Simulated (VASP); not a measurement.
# Al3O2 (P-3m1) in VASP: a series of runs

Runs on Al3O2. Level: PBE. Tasks: single point.

Everything below comes from runs of VASP 6.6.1. Logs are shortened: lines on timing, memory, paths and dates and some standing lists are left out, and cuts for length are marked.

## Step 1: The cell of the first run

It takes space group P-3m1 (No. 164, trigonal). Conventional cell: a = 2.928 Å, b = 2.928 Å, c = 9.063 Å, α = 90.00°, β = 90.00°, γ = 120.00°. Al (site symmetry 3m) has 3 O at 1.83 Å within 2.4 Å. Al (site symmetry -3m) has 12 Al at 2.89 to 2.93 Å and 6 O at 3.48 Å within 3.8 Å. Within 2.4 Å of O (site symmetry 3m) lie 3 Al at 1.83 Å.

The cell was generated, and may not be a known phase.

## Step 2: Single point, PBE, collinear spin, ferromagnetic start

Contents of INCAR:

```
PREC = Accurate
ENCUT = 600
EDIFF = 1E-6
ISMEAR = 0
SIGMA = 0.1
LREAL = F
LASPH = T
NELM = 200
ALGO = Normal
ISIF = 2
LWAVE = F
LCHARG = T
ISPIN = 2
MAGMOM = 0 0 0 1 1
LORBIT = 11
GGA = PE
LELF = T
LVHAR = T
NBANDS = 22
GGA_COMPAT = F
```

Contents of KPOINTS:

```
Automatic mesh
0
Gamma
  6 6 2
```

Contents of POSCAR:

```
Al3O2
1.0
    2.9284774506      0.0000000000      0.0000000000
   -1.4642387253      2.5361358666      0.0000000000
    0.0000000000      0.0000000000      9.0630511605
Al O
3 2
Direct
    0.3333333333      0.6666666667      0.2414693872
    0.0000000000      0.0000000000      0.5000000000
    0.6666666667      0.3333333333      0.7585306128
    0.6666666667      0.3333333333      0.1650059411
    0.3333333333      0.6666666667      0.8349940589
```

Potentials or basis: VASP PAW PBE potentials, release 64 (Al, O).

On the command line:

```console
> cat potpaw_PBE.64/Al/POTCAR potpaw_PBE.64/O/POTCAR > POTCAR
> mpirun -np 1 vasp_std > vasp.out
```

OUTCAR:

```text
PREC = Accurate
   ENCUT = 600
   EDIFF = 1E-6
   ISMEAR = 0
   LREAL = F
   LASPH = T
   NELM = 200
   ISIF = 2
   ISPIN = 2
   LORBIT = 11
   GGA = PE

 ion  position               nearest neighbor table
   1  0.333  0.667  0.241-   4 1.83   4 1.83   4 1.83   2 2.89   2 2.89   2 2.89
   2  0.000  0.000  0.500-   1 2.89   3 2.89   1 2.89   3 2.89   3 2.89   1 2.89
   3  0.667  0.333  0.759-   5 1.83   5 1.83   5 1.83   2 2.89   2 2.89   2 2.89
   4  0.667  0.333  0.165-   1 1.83   1 1.83   1 1.83
   5  0.333  0.667  0.835-   3 1.83   3 1.83   3 1.83

  LATTYP: Found a hexagonal cell.
 ALAT       =     2.9284774506
 C/A-ratio  =     3.0947997085

  Lattice vectors:

 A1 = (   2.9284774506,   0.0000000000,   0.0000000000)
 A2 = (  -1.4642387253,   2.5361358666,   0.0000000000)
 A3 = (   0.0000000000,   0.0000000000,   9.0630511605)

Analysis of symmetry for initial positions (statically):
=====================================================================
 Subroutine PRICEL returns:
 Original cell was already a primitive cell.

 Routine SETGRP: Setting up the symmetry group for a
 hexagonal supercell.

 Subroutine GETGRP returns: Found 12 space group operations
 (whereof 12 operations were pure point group operations)
 out of a pool of 24 trial point group operations.

The static configuration has the point symmetry D_3d.

Analysis of symmetry for dynamics (positions and initial velocities):
=====================================================================
 Subroutine PRICEL returns:
 Original cell was already a primitive cell.

 Routine SETGRP: Setting up the symmetry group for a
 hexagonal supercell.

 Subroutine GETGRP returns: Found 12 space group operations
 (whereof 12 operations were pure point group operations)
 out of a pool of 24 trial point group operations.

The dynamic configuration has the point symmetry D_3d.

Analysis of structural, dynamic, and magnetic symmetry:
=====================================================================
 Subroutine PRICEL returns:
 Original cell was already a primitive cell.

 Routine SETGRP: Setting up the symmetry group for a
 hexagonal supercell.

 Subroutine GETGRP returns: Found 12 space group operations
 (whereof 12 operations were pure point group operations)
 out of a pool of 24 trial point group operations.

The overall configuration has the point symmetry D_3d.

 Subroutine INISYM returns: Found 12 space group operations
 (whereof 12 operations are pure point group operations),
 and found     1 'primitive' translations

----------------------------------------------------------------------------------------

                                     Primitive cell

  volume of cell :      67.3114

  direct lattice vectors                    reciprocal lattice vectors
     2.928477451  0.000000000  0.000000000     0.341474373  0.197150321  0.000000000
    -1.464238725  2.536135867  0.000000000     0.000000000  0.394300642  0.000000000
     0.000000000  0.000000000  9.063051161     0.000000000  0.000000000  0.110338117

  length of vectors
     2.928477451  2.928477451  9.063051161     0.394300642  0.394300642  0.110338117

  position of ions in fractional coordinates (direct lattice)
     0.333333333  0.666666667  0.241469387
     0.000000000  0.000000000  0.500000000
     0.666666667  0.333333333  0.758530613
     0.666666667  0.333333333  0.165005941
     0.333333333  0.666666667  0.834994059

  ion indices of the primitive-cell ions
   primitive index   ion index
                 1           1
                 2           2
                 3           3
                 4           4
                 5           5

----------------------------------------------------------------------------------------

 KPOINTS: Automatic mesh

Automatic generation of k-mesh.
 Grid dimensions read from file:
 generate k-points for:    6    6    2

 Generating k-lattice:

  Cartesian coordinates                     Fractional coordinates (reciprocal lattice)
     0.056912395  0.032858387  0.000000000     0.166666667  0.000000000  0.000000000
     0.000000000  0.065716774  0.000000000     0.000000000  0.166666667  0.000000000
     0.000000000  0.000000000  0.055169059     0.000000000  0.000000000  0.500000000

  Length of vectors
     0.065716774  0.065716774  0.055169059

  Shift w.r.t. Gamma in fractional coordinates (k-lattice)
     0.000000000  0.000000000  0.000000000

 Subroutine IBZKPT returns following result:
 ===========================================

 Found     14 irreducible k-points:

 Following reciprocal coordinates:
            Coordinates               Weight
  0.000000  0.000000  0.000000      1.000000
  0.166667  0.000000  0.000000      6.000000
  0.333333  0.000000  0.000000      6.000000
  0.500000  0.000000  0.000000      3.000000
  0.166667  0.166667  0.000000      6.000000
  0.333333  0.166667  0.000000     12.000000
  0.333333  0.333333  0.000000      2.000000
  0.000000  0.000000  0.500000      1.000000
  0.166667  0.000000  0.500000      6.000000
  0.333333  0.000000  0.500000      6.000000
  0.500000  0.000000  0.500000      3.000000
  0.166667  0.166667  0.500000      6.000000
  0.333333  0.166667  0.500000     12.000000
  0.333333  0.333333  0.500000      2.000000
   k-points           NKPTS =     14   k-points in BZ     NKDIM =     14   number of bands    NBANDS=     22
   number of dos      NEDOS =    301   number of ions     NIONS =      5
   total plane-waves  NPLWV =  41472
   dimension x,y,z NGX =    24 NGY =   24 NGZ =   72
   dimension x,y,z NGXF=    48 NGYF=   48 NGZF=  144
   ions per type =               3   2
   NGX,Y,Z   is equivalent  to a cutoff of  13.62, 13.62, 13.21 a.u.
   NGXF,Y,Z  is equivalent  to a cutoff of  27.25, 27.25, 26.41 a.u.
 SYSTEM =  unknown system
   PREC   = accura    normal or accurate (medium, high low for compatibility)
   ISTART =      0    job   : 0-new  1-cont  2-samecut
   ICHARG =      2    charge: 1-file 2-atom 10-const
   ISPIN  =      2    spin polarized calculation?
   LNONCOLLINEAR =      F non collinear calculations
   LSORBIT =      F    spin-orbit coupling
   LASPH  =      T    aspherical Exc in radial PAW
   ENCUT  =  600.0 eV  44.10 Ry    6.64 a.u.   5.85  5.85 18.10*2*pi/ulx,y,z
   NELM   =    200;   NELMIN=  2; NELMDL= -5     # of ELM steps
   EDIFF  = 0.1E-05   stopping-criterion for ELM
   LREAL  =      F    real-space projection
[... 7 lines left out ...]
   TEBEG  =    0.0;   TEEND  =   0.0 temperature during run
   PSTRESS=    0.0 pullay stress
   NELECT =      21.0000    total number of electrons
   NUPDOWN=      -1.0000    fix difference up-down
   EMIN   =  10.00;   EMAX   =-10.00  energy-range for DOS
   EFERMI =   0.00;   METHOD = LEGACY
   ISMEAR =     0;   SIGMA  =   0.10  broadening in eV -4-tet -1-fermi 0-gaus
   EFERMI_NEDOS =   21; number of points for ismear=-14 and -15
   IALGO  =     38    algorithm
   IMIX   =      4    mixing-type and parameters
     AMIX     =   0.40;   BMIX     =  1.00
     AMIX_MAG =   1.60;   BMIX_MAG =  1.00
  volume/ion in A,a.u.               =      13.46        90.85
  Fermi-wavevector in a.u.,A,eV,Ry     =   1.110329  2.098217 16.773675  1.232830
  Thomas-Fermi vector in A             =   2.246879
   LORBIT       =     11    0 simple, 1 ext, 2 COOP (PROOUT), +10 PAW based schemes
   GGA     = PE    functional components
   LHFCALC =     F    Hartree Fock is set to
   AEXX    =    0.0000 exact exchange contribution
   IVDW    =     0    specifies the selected vdW correction
   LEPSILON=     F    determine dielectric tensor
   LRPA    =     F    only Hartree local field effects (RPA)
 spin polarized calculation
 Gauss-broadening in eV      SIGMA  =   0.10
  energy-cutoff  :      600.00
  volume of cell :       67.31
 maximum number of plane-waves:      2268
 NGX is ok and might be reduce to    24
   NGX = 11   NGY = 11   NGZ = 37

 number of electron      20.9999995 magnetization      -0.0028095

 number of electron      20.9999995 magnetization       0.0000359

 Free energy of the ion-electron system (eV)
  ---------------------------------------------------
  ext. energy  EPLUGINS =         0.00000000
  ---------------------------------------------------
  free energy    TOTEN  =       -30.12993332 eV

  energy without entropy =      -30.12457635  energy(sigma->0) =      -30.12725483

 E-fermi :   6.8197     XC(G=0):  -9.8830

 val. band max:        6.0797743711   @ k =   0.5000   0.0000   0.5000
 cond. band min:       6.8287226818   @ k =   0.0000   0.0000   0.0000
 fundamental gap:      0.7489483107
 Fermi energy:         6.8197234523

 spin component 1

 k-point     1 :       0.0000    0.0000    0.0000
  band No.  band energies     occupation
      1     -14.5151      1.00000
      2     -14.4286      1.00000
      3      -3.2297      1.00000
      4      -0.9218      1.00000
      5       0.7630      1.00000
      6       1.7466      1.00000
[... 14 lines left out ...]
     21      18.3706      0.00000
     22      19.3795      0.00000

 k-point     2 :       0.1667    0.0000    0.0000
  band No.  band energies     occupation
      1     -14.2932      1.00000
      2     -14.2152      1.00000
      3      -2.6744      1.00000
      4      -0.6758      1.00000
      5       0.6058      1.00000
      6       0.8578      1.00000
[... 14 lines left out ...]
     21      17.7562      0.00000
     22      19.0730      0.00000
[... 258 lines left out ...]
      6       0.3951      1.00000
[... 14 lines left out ...]
     21      17.4364      0.00000
     22      18.5779      0.00000

 k-point    14 :       0.3333    0.3333    0.5000
  band No.  band energies     occupation
      1     -13.3857      1.00000
      2     -13.3857      1.00000
      3      -1.0570      1.00000
      4      -0.9750      1.00000
      5      -0.9723      1.00000
      6      -0.9723      1.00000
[... 14 lines left out ...]
     21      16.9127      0.00000
     22      18.8396      0.00000
 Fermi energy:         6.8197234523

 spin component 2

 k-point     1 :       0.0000    0.0000    0.0000
  band No.  band energies     occupation
      1     -14.5151      1.00000
      2     -14.4286      1.00000
      3      -3.2297      1.00000
      4      -0.9217      1.00000
      5       0.7629      1.00000
      6       1.7466      1.00000
[... 14 lines left out ...]
     21      18.3706      0.00000
     22      19.3795      0.00000

 k-point     2 :       0.1667    0.0000    0.0000
  band No.  band energies     occupation
      1     -14.2932      1.00000
      2     -14.2153      1.00000
      3      -2.6744      1.00000
      4      -0.6758      1.00000
      5       0.6058      1.00000
      6       0.8577      1.00000
[... 14 lines left out ...]
     21      17.7562      0.00000
     22      19.0720      0.00000
[... 273 lines left out ...]
     21      17.4365      0.00000
     22      18.5780      0.00000

 k-point    14 :       0.3333    0.3333    0.5000
  band No.  band energies     occupation
      1     -13.3858      1.00000
      2     -13.3858      1.00000
      3      -1.0570      1.00000
      4      -0.9750      1.00000
      5      -0.9723      1.00000
      6      -0.9723      1.00000
[... 14 lines left out ...]
     21      16.9128      0.00000
     22      18.8397      0.00000

------------------------ aborting loop because EDIFF is reached ----------------------------------------

  FORCE on cell =-STRESS in cart. coord.  units (eV):
  Direction    XX          YY          ZZ          XY          YZ          ZX
  --------------------------------------------------------------------------------------
  -------------------------------------------------------------------------------------
  Total        0.0507008      0.0507008      0.0938630      0.0000000     -0.0000000     -0.0000000
  in kB        1.2068032      1.2068032      2.2341693      0.0000000     -0.0000000     -0.0000000
  external PRESSURE =       1.5492586 kB  Pullay stress =       0.0000000 kB

 VOLUME and BASIS-vectors are now :
 -----------------------------------------------------------------------------
  energy-cutoff  :      600.00
  volume of cell :       67.31
      direct lattice vectors                 reciprocal lattice vectors
     2.928477451  0.000000000  0.000000000     0.341474373  0.197150321  0.000000000
    -1.464238725  2.536135867  0.000000000     0.000000000  0.394300642  0.000000000
     0.000000000  0.000000000  9.063051161     0.000000000  0.000000000  0.110338117

 POSITION                                       TOTAL-FORCE (eV/Angst)
 -----------------------------------------------------------------------------------
     -0.00000      1.69076      2.18845        -0.000000      0.000000     -0.013896
      0.00000      0.00000      4.53153        -0.000000      0.000000      0.000000
      1.46424      0.84538      6.87460        -0.000000     -0.000000      0.013896
      1.46424      0.84538      1.49546         0.000000      0.000000      0.019639
     -0.00000      1.69076      7.56759         0.000000     -0.000000     -0.019639
 -----------------------------------------------------------------------------------
    total drift:                                0.000000     -0.000000      0.000000

  FREE ENERGIE OF THE ION-ELECTRON SYSTEM (eV)
  ---------------------------------------------------
  free  energy   TOTEN  =       -30.1299333216 eV

  energy  without entropy=      -30.1245763471  energy(sigma->0) =      -30.12725483

 total charge

# of ion       s       p       d       tot
------------------------------------------
    1        0.346   0.396   0.000   0.741
    2        0.436   0.357   0.000   0.793
    3        0.346   0.396   0.000   0.741
    4        1.556   3.582   0.000   5.138
    5        1.556   3.582   0.000   5.138
--------------------------------------------------
tot          4.239   8.312   0.000  12.551

 magnetization (x)

# of ion       s       p       d       tot
------------------------------------------
    1        0.000   0.000   0.000   0.000
    2       -0.000  -0.000   0.000  -0.000
    3        0.000   0.000   0.000   0.000
    4        0.000  -0.000   0.000  -0.000
    5        0.000  -0.000   0.000  -0.000
--------------------------------------------------
tot          0.000  -0.000   0.000  -0.000
```

Run time: 74 s. Hardware: 1 thread of Intel Xeon 8481C, shared host; peak memory 0.23 GiB.

What came out:

```
Free energy                                           : -30.1299 eV
Pressure                                              : 0.2 GPa
Largest force                                         : 0.020 eV/Å
Net moment                                            : 0.00 μB per cell
Valence electrons inside the program's atomic spheres : Al 0.74, 0.79 (each value once); O 5.14
```

Forces in eV/Å, atoms in the order of the input:
```
Al   0.000  0.000 -0.014
Al   0.000  0.000  0.000
Al   0.000  0.000  0.014
O    0.000  0.000  0.020
O    0.000  0.000 -0.020
```

Caveat: the k points lie up to 0.41 Å⁻¹ apart.

## Step 3: Single point, PBE, collinear spin, ferromagnetic start

This run uses another cell than the first one, of 17.33 Å³/atom.

INCAR: that of step 2 with these lines changed.

```diff
@@ -11,3 +11,3 @@
 LWAVE = F
-LCHARG = T
+LCHARG = F
 ISPIN = 2
@@ -16,4 +16,2 @@
 GGA = PE
-LELF = T
-LVHAR = T
 NBANDS = 22
```

Contents of KPOINTS:

```
Automatic mesh
0
Gamma
  6 6 4
```

Contents of POSCAR:

```
Al3O2
1.0
    3.9950322900      0.0000000000      0.0000000000
   -1.9975161500      3.4597994500      0.0000000000
    0.0000000000      0.0000000000      6.2689452200
Al O
3 2
Direct
    0.3333333300      0.6666666700      0.1454421400
    0.0000000000      0.0000000000      0.5000000000
    0.6666666700      0.3333333300      0.8545578600
    0.6666666700      0.3333333300      0.2518665800
    0.3333333300      0.6666666700      0.7481334200
```

Potentials or basis: VASP PAW PBE potentials, release 64 (Al, O).

On the command line:

```console
> cat potpaw_PBE.64/Al/POTCAR potpaw_PBE.64/O/POTCAR > POTCAR
> mpirun -np 1 vasp_std > vasp.out
```

Run time: 100 s. Hardware: 1 thread of Intel Xeon 8481C, shared host; peak memory 0.29 GiB.

The run converged. Its results:

| Item | Value |
| --- | --- |
| Free energy | -22.2979 eV |
| Pressure | -11.7 GPa |
| Largest force | 1.024 eV/Å |
| Net moment | 0.00 μB per cell |
| Valence electrons inside the program's atomic spheres | Al 0.66, 0.72 (each value once); O 4.81 |

Forces in eV/Å, atoms in the order of the input:
```
Al   0.000  0.000  0.637
Al   0.000  0.000  0.000
Al   0.000  0.000 -0.637
O    0.000  0.000 -1.024
O    0.000  0.000  1.024
```

Stress tensor (GPa, compression positive):
```
-13.79   0.00   0.00
  0.00 -13.79   0.00
  0.00   0.00  -7.64
```

Levels at points of the mesh, in eV from the Fermi level:
Spin up:
```
           k point  band 6  band 7  band 8  band 9  band 10  band 11  band 12  band 13  band 14  band 15
(0.00, 0.00, 0.00)   -4.40   -4.08   -4.08   -3.75    -2.74     0.24     2.79     2.79     3.48     3.48
(0.50, 0.00, 0.00)   -4.99   -4.68   -4.30   -1.87    -1.86    -0.13     0.26     1.60     1.98     2.79
(0.00, 0.00, 0.50)   -4.32   -4.16   -4.16   -3.09    -2.87     1.16     1.23     2.56     2.56     3.61
(0.50, 0.00, 0.50)   -4.76   -4.58   -4.30   -2.65    -1.52     0.11     0.21     1.72     1.92     2.86
```
Spin down:
| k point | band 7 | band 8 | band 9 | band 10 | band 11 | band 12 | band 13 | band 14 |
| --- | --- | --- | --- | --- | --- | --- | --- | --- |
| (0.00, 0.00, 0.00) | -4.08 | -4.08 | -3.75 | -2.74 | 0.24 | 2.79 | 2.79 | 3.48 |
| (0.50, 0.00, 0.00) | -4.68 | -4.30 | -1.87 | -1.86 | -0.13 | 0.26 | 1.60 | 1.98 |
| (0.00, 0.00, 0.50) | -4.16 | -4.16 | -3.09 | -2.87 | 1.16 | 1.23 | 2.56 | 2.56 |
| (0.50, 0.00, 0.50) | -4.58 | -4.30 | -2.65 | -1.51 | 0.11 | 0.21 | 1.72 | 1.92 |

Caveat: the stress differs along the axes, from -14 to -8 GPa; forces of over 1 eV/Å act on the atoms, so gaps and moduli don't describe the material at rest.
